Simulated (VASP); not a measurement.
# SnSe (Fm-3m) in VASP: a series of runs

The runs below take SnSe through single point, with PBEsol, PBE-based screened hybrid with 20 % exact exchange, BHLYP.

All numbers are computed with VASP 6.6.1; they aren't measurements. Logs are shortened: lines on timing, memory, paths and dates and some standing lists are left out, and cuts for length are marked.

**1. The cell of the first run**

The structure is cubic, space group Fm-3m (No. 225). Conventional cell: a = 6.020 Å, b = 6.020 Å, c = 6.020 Å, α = 90.00°, β = 90.00°, γ = 90.00°. Within 4.0 Å of Sn (site symmetry m-3m) lie 6 Se at 3.01 Å. Se (site symmetry m-3m) has 6 Sn at 3.01 Å within 4.0 Å.

**2. Single point, PBEsol, non-collinear spin, zero start, spin-orbit coupling**

The input, INCAR:

```
PREC = Accurate ; ENCUT = 520
EDIFF = 1E-7 ; ISMEAR = -1
SIGMA = 0.05 ; LREAL = F
LASPH = T ; NELM = 150
ALGO = Normal ; ISIF = 2
LWAVE = F ; LCHARG = F
MAGMOM = 0 0 0 0 0 0 ; LORBIT = 11
LSORBIT = T ; GGA_COMPAT = F
LORBMOM = T ; GGA = PS
NBANDS = 32
```

The input, KPOINTS:

```
Automatic mesh
0
Gamma
  8 8 8
```

The input, POSCAR:

```
SnSe
1.0
    0.0000000000      3.0100000000      3.0100000000
    3.0100000000      0.0000000000      3.0100000000
    3.0100000000      3.0100000000      0.0000000000
Sn Se
1 1
Direct
    0.0000000000      0.0000000000      0.0000000000
    0.5000000000      0.5000000000      0.5000000000
```

Potentials or basis: VASP PAW PBE potentials, release 64 (Sn_d, Se).

On the command line:

```sh
$ cat potpaw_PBE.64/Sn_d/POTCAR potpaw_PBE.64/Se/POTCAR > POTCAR
$ mpirun -np 1 vasp_ncl > vasp.out
```

OUTCAR:

```text
PREC = Accurate
   ENCUT = 520
   EDIFF = 1E-7
   ISMEAR = -1
   LREAL = F
   LASPH = T
   NELM = 150
   ISIF = 2
   LORBIT = 11
   LSORBIT = T
   GGA = PS

 ion  position               nearest neighbor table
   1  0.000  0.000  0.000-   2 3.01   2 3.01   2 3.01   2 3.01   2 3.01   2 3.01
   2  0.500  0.500  0.500-   1 3.01   1 3.01   1 3.01   1 3.01   1 3.01   1 3.01

  LATTYP: Found a face centered cubic cell.
 ALAT       =     6.0200000000

  Lattice vectors:

 A1 = (   0.0000000000,   3.0100000000,   3.0100000000)
 A2 = (   3.0100000000,   0.0000000000,   3.0100000000)
 A3 = (   3.0100000000,   3.0100000000,   0.0000000000)

Analysis of symmetry for initial positions (statically):
=====================================================================
 Subroutine PRICEL returns:
 Original cell was already a primitive cell.

 Routine SETGRP: Setting up the symmetry group for a
 face centered cubic supercell.

 Subroutine GETGRP returns: Found 48 space group operations
 (whereof 48 operations were pure point group operations)
 out of a pool of 48 trial point group operations.

The static configuration has the point symmetry O_h .

Analysis of symmetry for dynamics (positions and initial velocities):
=====================================================================
 Subroutine PRICEL returns:
 Original cell was already a primitive cell.

 Routine SETGRP: Setting up the symmetry group for a
 face centered cubic supercell.

 Subroutine GETGRP returns: Found 48 space group operations
 (whereof 48 operations were pure point group operations)
 out of a pool of 48 trial point group operations.

The dynamic configuration has the point symmetry O_h .

Analysis of structural, dynamic, and magnetic symmetry:
=====================================================================
 Subroutine PRICEL returns:
 Original cell was already a primitive cell.

 Routine SETGRP: Setting up the symmetry group for a
 face centered cubic supercell.

 Subroutine GETGRP returns: Found 48 space group operations
 (whereof 48 operations were pure point group operations)
 out of a pool of 48 trial point group operations.

The overall configuration has the point symmetry O_h .

 Subroutine INISYM returns: Found 48 space group operations
 (whereof 48 operations are pure point group operations),
 and found     1 'primitive' translations

----------------------------------------------------------------------------------------

                                     Primitive cell

  volume of cell :      54.5418

  direct lattice vectors                    reciprocal lattice vectors
     0.000000000  3.010000000  3.010000000    -0.166112957  0.166112957  0.166112957
     3.010000000  0.000000000  3.010000000     0.166112957 -0.166112957  0.166112957
     3.010000000  3.010000000  0.000000000     0.166112957  0.166112957 -0.166112957

  length of vectors
     4.256782823  4.256782823  4.256782823     0.287716081  0.287716081  0.287716081

  position of ions in fractional coordinates (direct lattice)
     0.000000000  0.000000000  0.000000000
     0.500000000  0.500000000  0.500000000

  ion indices of the primitive-cell ions
   primitive index   ion index
                 1           1
                 2           2

----------------------------------------------------------------------------------------

 KPOINTS: Automatic mesh

Automatic generation of k-mesh.
 Grid dimensions read from file:
 generate k-points for:    8    8    8

 Generating k-lattice:

  Cartesian coordinates                     Fractional coordinates (reciprocal lattice)
[... 96 lines left out ...]
 number of electron      20.0000005 magnetization      -0.0000000     -0.0000000     -0.0000000

 number of electron      20.0000005 magnetization       0.0000000      0.0000000      0.0000000

 number of electron      20.0000005 magnetization       0.0000000     -0.0000000     -0.0000000

 number of electron      20.0000005 magnetization      -0.0000000      0.0000000      0.0000000

 Free energy of the ion-electron system (eV)
  ---------------------------------------------------
  ext. energy  EPLUGINS =         0.00000000
  ---------------------------------------------------
  free energy    TOTEN  =        -9.03899033 eV

  energy without entropy =       -9.03895193  energy(sigma->0) =       -9.03897113

 E-fermi :   5.6382     XC(G=0):  -9.7761

 val. band max:        5.3149377460   @ k =   0.5000   0.0000   0.0000
 cond. band min:       6.0128883472   @ k =   0.5000   0.0000   0.0000
 fundamental gap:      0.6979506011
 Fermi energy:         5.6382075813

 k-point     1 :       0.0000    0.0000    0.0000
  band No.  band energies     occupation
      1     -16.6540      1.00000
      2     -16.6540      1.00000
      3     -16.6540      1.00000
      4     -16.6540      1.00000
      5     -15.6199      1.00000
      6     -15.6199      1.00000
[... 829 lines left out ...]
     31      16.1512      0.00000
     32      16.1542      0.00000

 [... further k-points ...]

------------------------ aborting loop because EDIFF is reached ----------------------------------------

  FORCE on cell =-STRESS in cart. coord.  units (eV):
  Direction    XX          YY          ZZ          XY          YZ          ZX
  --------------------------------------------------------------------------------------
  -------------------------------------------------------------------------------------
  Total       -0.6609303     -0.6609303     -0.6609303      0.0000000      0.0000000     -0.0000000
  in kB      -19.4149724    -19.4149724    -19.4149724      0.0000000      0.0000000     -0.0000000
  external PRESSURE =     -19.4149724 kB  Pullay stress =       0.0000000 kB

 VOLUME and BASIS-vectors are now :
 -----------------------------------------------------------------------------
  energy-cutoff  :      520.00
  volume of cell :       54.54
      direct lattice vectors                 reciprocal lattice vectors
     0.000000000  3.010000000  3.010000000    -0.166112957  0.166112957  0.166112957
     3.010000000  0.000000000  3.010000000     0.166112957 -0.166112957  0.166112957
     3.010000000  3.010000000  0.000000000     0.166112957  0.166112957 -0.166112957

 POSITION                                       TOTAL-FORCE (eV/Angst)
 -----------------------------------------------------------------------------------
      0.00000      0.00000      0.00000         0.000000      0.000000      0.000000
      3.01000      3.01000      3.01000         0.000000     -0.000000     -0.000000
 -----------------------------------------------------------------------------------
    total drift:                                0.000000     -0.000000     -0.000000

  FREE ENERGIE OF THE ION-ELECTRON SYSTEM (eV)
  ---------------------------------------------------
  free  energy   TOTEN  =        -9.0389903327 eV

  energy  without entropy=       -9.0389519315  energy(sigma->0) =       -9.03897113

 orbital moment (x)

 # of ion     p       d       tot
 ----------------------------------------
  1         0.000   0.000   0.000
  2         0.000   0.000   0.000
 ----------------------------------------
            0.000   0.000   0.000

 orbital moment (y)

 # of ion     p       d       tot
 ----------------------------------------
  1         0.000  -0.000  -0.000
  2         0.000  -0.000  -0.000
 ----------------------------------------
            0.000  -0.000  -0.000

 orbital moment (z)

 # of ion     p       d       tot
 ----------------------------------------
  1         0.000   0.000   0.000
  2         0.000   0.000   0.000
 ----------------------------------------
            0.000   0.000   0.000

 Spin-Orbit-Coupling matrix elements

 Ion:    1  E_soc:     -0.0887520
 l=   1
     0.0000000    -0.0086384    -0.0086384
    -0.0086384     0.0000000    -0.0086384
    -0.0086384    -0.0086384     0.0000000
 l=   2
     0.0000000    -0.0012277     0.0000000    -0.0012277    -0.0049259
    -0.0012277     0.0000000    -0.0036944    -0.0012277    -0.0012315
     0.0000000    -0.0036944     0.0000000    -0.0036944     0.0000000
    -0.0012277    -0.0012277    -0.0036944     0.0000000    -0.0012315
    -0.0049259    -0.0012315     0.0000000    -0.0012315     0.0000000
 l=   3
     0.0000000     0.0000000     0.0000000     0.0000000     0.0000000     0.0000000     0.0000000
     0.0000000     0.0000000     0.0000000     0.0000000     0.0000000     0.0000000     0.0000000
     0.0000000     0.0000000     0.0000000     0.0000000     0.0000000     0.0000000     0.0000000
     0.0000000     0.0000000     0.0000000     0.0000000     0.0000000     0.0000000     0.0000000
     0.0000000     0.0000000     0.0000000     0.0000000     0.0000000     0.0000000     0.0000000
     0.0000000     0.0000000     0.0000000     0.0000000     0.0000000     0.0000000     0.0000000
     0.0000000     0.0000000     0.0000000     0.0000000     0.0000000     0.0000000     0.0000000

 Ion:    2  E_soc:     -0.0430916
 l=   1
     0.0000000    -0.0071913    -0.0071913
    -0.0071913     0.0000000    -0.0071913
    -0.0071913    -0.0071913     0.0000000
 l=   2
     0.0000000    -0.0000015     0.0000000    -0.0000015     0.0000109
    -0.0000015     0.0000000     0.0000081    -0.0000015     0.0000027
     0.0000000     0.0000081     0.0000000     0.0000081     0.0000000
    -0.0000015    -0.0000015     0.0000081     0.0000000     0.0000027
     0.0000109     0.0000027     0.0000000     0.0000027     0.0000000
 l=   3
     0.0000000     0.0000000     0.0000000     0.0000000     0.0000000     0.0000000     0.0000000
     0.0000000     0.0000000     0.0000000     0.0000000     0.0000000     0.0000000     0.0000000
     0.0000000     0.0000000     0.0000000     0.0000000     0.0000000     0.0000000     0.0000000
     0.0000000     0.0000000     0.0000000     0.0000000     0.0000000     0.0000000     0.0000000
     0.0000000     0.0000000     0.0000000     0.0000000     0.0000000     0.0000000     0.0000000
     0.0000000     0.0000000     0.0000000     0.0000000     0.0000000     0.0000000     0.0000000
     0.0000000     0.0000000     0.0000000     0.0000000     0.0000000     0.0000000     0.0000000

 total charge

# of ion       s       p       d       tot
------------------------------------------
    1        1.378   0.675   9.990  12.043
    2        1.480   2.273   0.026   3.780
--------------------------------------------------
tot          2.858   2.948  10.016  15.822

 magnetization (x)

# of ion       s       p       d       tot
------------------------------------------
    1        0.000  -0.000  -0.000  -0.000
    2        0.000   0.000   0.000   0.000
--------------------------------------------------
tot          0.000   0.000   0.000   0.000

 magnetization (y)

# of ion       s       p       d       tot
------------------------------------------
    1        0.000   0.000   0.000   0.000
    2        0.000   0.000  -0.000   0.000
--------------------------------------------------
tot          0.000   0.000   0.000   0.000

 magnetization (z)

# of ion       s       p       d       tot
------------------------------------------
    1        0.000   0.000  -0.000   0.000
    2       -0.000   0.000  -0.000  -0.000
--------------------------------------------------
tot          0.000   0.000  -0.000   0.000
```

Run time: 80 s. Hardware: 1 thread of Intel Xeon Platinum 8259CL at 2.50GHz (Skylake/Cascade Lake), shared host; peak memory 0.35 GiB.

Results:

- Free energy: -9.0390 eV
- Pressure: -1.9 GPa
- Net moment: 0.00 μB per cell
- Valence electrons inside the program's atomic spheres: Sn 12.04; Se 3.78

Moments on the atoms (μB; x, y, z):
```
Sn  0.00 0.00 0.00
Se  0.00 0.00 0.00
```

Caveat: the PAW data sets were made with another functional, which shifts forces and pressure a little.

**3. Single point, PBE-based screened hybrid with 20 % exact exchange**

POSCAR is that of step 2.

The input, INCAR.step1:

```
SYSTEM = SnSe
  PREC = Accurate
  ENCUT = 450
  EDIFF = 1E-5
  ISMEAR = -1
  SIGMA = 0.05
  LREAL = .False.
  LASPH = .True.
  NELM = 120
  ALGO = Normal
  ISIF = 2
  LWAVE = .True.
  NBANDS = 17
  GGA = PE
  GGA_COMPAT = .False.
  KPAR = 8
```

The input, INCAR.step2:

```
SYSTEM = SnSe
  PREC = Accurate
  ENCUT = 450
  EDIFF = 1E-6
  ISMEAR = -1
  SIGMA = 0.05
  LREAL = .False.
  LASPH = .True.
  NELM = 120
  ALGO = Normal
  ISIF = 2
  LWAVE = .False.
  LCHARG = .True.
  GGA = PE
  LHFCALC = .True.
  AEXX = 0.2
  HFSCREEN = 0.2
  PRECFOCK = Normal
  LVHAR = .True.
  NBANDS = 17
  ISTART = 1
  GGA_COMPAT = .False.
  KPAR = 8
```

The input, KPOINTS:

```
Automatic mesh
0
Gamma
  4 4 4
  0 0 0
```

Potentials or basis: VASP PAW PBE potentials, release 64 (Sn_d, Se).

On the command line:

```sh
$ cat potpaw_PBE.64/Sn_d/POTCAR potpaw_PBE.64/Se/POTCAR > POTCAR
$ cp INCAR.step1 INCAR
$ mpirun -np 8 vasp_std > vasp.out
$ cp INCAR.step2 INCAR
$ mpirun -np 8 vasp_std > vasp.out
```

Run time: 68 s. Hardware: 8 MPI ranks of AMD EPYC 9R45 (Zen 5), shared host; peak memory 0.25 GiB.

Results (log left out):

```
Free energy            : -9.4990 eV
Pressure               : -1.6 GPa
Band gap on the k mesh : 0.50 eV
```

Levels at points of the mesh, in eV from the valence-band top:
```
           k point  band 7  band 8  band 9  band 10  band 11  band 12  band 13  band 14
(0.00, 0.00, 0.00)   -5.55   -2.71   -2.71    -2.71     4.71     4.71     4.71     6.13
(0.50, 0.00, 0.00)   -8.98   -2.47   -2.47     0.00     0.50     1.37     1.37     8.62
(0.50, 0.50, 0.00)   -6.62   -6.26   -4.27    -4.27     3.14     5.80     5.80     6.44
```

Caveat: the k points lie up to 0.45 Å⁻¹ apart; the PAW data sets were made with another functional, which shifts forces and pressure a little; spin-orbit coupling is left out, which moves the levels of the heavy elements. A k mesh can miss the band edges.

**4. Single point, BHLYP**

This run uses another cell than the first one, of 25.63 Å³/atom.

The input, POSCAR:

```
SnSe
1.0
    0.0000000000      2.9485541872      2.9485541872
    2.9485541872      0.0000000000      2.9485541872
    2.9485541872      2.9485541872      0.0000000000
Sn Se
1 1
Direct
    0.0000000000      0.0000000000      0.0000000000
    0.5000000000      0.5000000000      0.5000000000
```

The input, INCAR.step1:

```
SYSTEM = SnSe
ALGO = Normal ; EDIFF = 1E-5
ENCUT = 520 ; GGA = PE
ISIF = 2 ; ISMEAR = -1
LASPH = .True. ; LCHARG = .False.
LREAL = .False. ; LWAVE = .True.
NBANDS = 17 ; NELM = 80
PREC = Accurate ; SIGMA = 0.05
```

The input, INCAR.step2:

```
SYSTEM = SnSe
AEXX = 0.5 ; AGGAC = 1.0
AGGAX = 0.5 ; ALDAC = 0.0
ALDAX = 0.5 ; ALGO = Normal
EDIFF = 1E-7 ; ENCUT = 520
GGA = B5 ; ISIF = 2
ISMEAR = -1 ; ISTART = 1
LASPH = .True. ; LCHARG = .False.
LHFCALC = .True. ; LREAL = .False.
LWAVE = .False. ; NBANDS = 17
NELM = 80 ; PREC = Accurate
PRECFOCK = Normal ; SIGMA = 0.05
```

The input, KPOINTS:

```
k-points
0
Gamma
  4 4 4
  0 0 0
```

On the command line:

```sh
$ cat potpaw_PBE.64/Sn_d/POTCAR potpaw_PBE.64/Se/POTCAR > POTCAR
$ cp INCAR.step1 INCAR
$ mpirun -np 1 vasp_std > vasp.out
$ cp INCAR.step2 INCAR
$ mpirun -np 1 vasp_std > vasp.out
```

Run time: 8.3 min. Hardware: 1 thread of Intel Xeon Platinum 8488C (Sapphire Rapids), shared host; peak memory 0.18 GiB.

It converged, with:

- Free energy: -12.2232 eV
- Pressure: 4.6 GPa
- Band gap on the k mesh: 1.59 eV

Levels at points of the mesh, in eV from the valence-band top:
```tsv
k point	band 7	band 8	band 9	band 10	band 11	band 12	band 13	band 14
(0.00, 0.00, 0.00)	-6.48	-4.04	-4.04	-4.04	6.67	6.67	6.67	7.88
(0.50, 0.00, 0.00)	-11.21	-3.72	-3.72	0.00	1.59	2.62	2.62	10.92
(0.50, 0.50, 0.00)	-8.24	-8.11	-5.87	-5.87	4.59	8.01	8.01	8.82
```

Caveat: the k points lie up to 0.46 Å⁻¹ apart; the PAW data sets were made with another functional, which shifts forces and pressure a little; spin-orbit coupling is left out, which moves the levels of the heavy elements. A k mesh can miss the band edges.

**5. The runs side by side**

```csv
level,spin,cell,k mesh,cutoff (eV),grid for exact exchange (PRECFOCK),share of exact exchange,second try,screening parameter,gap on the mesh (eV),pressure (GPa)
PBEsol,"non-collinear, zero start, SOC","a = 4.257 Å, angles 60.0°, 2 atoms",8 × 8 × 8,520,-,-,-,-,-,-1.9
PBE-based screened hybrid with 20 % exact exchange,off,"a = 4.257 Å, angles 60.0°, 2 atoms",4 × 4 × 4,450,Normal,0.2,timeout,0.2 1/Å,0.50,-1.6
BHLYP,off,"a = 4.170 Å, angles 60.0°, 2 atoms",4 × 4 × 4,520,Normal,0.5,-,-,1.59,4.6
```

Alike in all rows: task single point; potentials or basis VASP PAW PBE potentials, release 64 (Sn_d, Se); smearing fermi-dirac 0.05 eV.

Caveats: some runs use coarse meshes; the PAW data sets were made with another functional, which shifts forces and pressure a little; spin-orbit coupling is left out, which moves the levels of the heavy elements (at least some runs).

Total energies depend on the potentials used, so only differences within one code and one set of settings carry meaning.
